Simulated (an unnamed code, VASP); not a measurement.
**Two plane-wave programs on TlAg2S2**

```
CELL_PARAMETERS angstrom
0.03401 4.05596 0.10924
3.77928 0.03401 -0.03210
1.96349 1.85152 -6.79488
ATOMIC_POSITIONS crystal
Tl 0.03024 0.01073 0.97533
Ag 0.74358 0.29471 0.46522
Ag 0.23543 0.64513 0.49505
S 0.28690 0.35171 0.29374
S 0.66051 0.56922 0.72436
```

Alike in both runs: task single point; functional BLYP; k mesh 5 × 5 × 3; occupations gaussian, width 0.0739 eV; no spin polarisation.

```csv
,VASP,unnamed code
version,VASP 6.6.1,unnamed code
potentials or method,"VASP PAW PBE potentials, release 64 (Tl_d, Ag, S)",PAW plane waves
plane-wave cutoff (eV),500,420
valence electrons in the cell,47,63
```

|  | VASP | unnamed code | unnamed code less VASP |
| --- | --- | --- | --- |
| pressure (GPa) | 26.5 | 26.5 | -0.02 |
| traceless stress, the component that is largest in VASP (GPa) | -12.60 | -12.57 | +0.028 |
| rms of the force components (eV/Å) | 3.015 | 3.006 | -0.0092 |

VASP's potentials were made for PBE, not for BLYP. Atom by atom the forces differ by 0.010 eV/Å (rms over components). The functional is the same, so the differences come from potentials, cutoffs and numerics. VASP's potentials hold 47 valence electrons a cell and the unnamed code's 63, so a difference there can come from the potentials and not from the codes.

Spin-orbit coupling is off throughout.
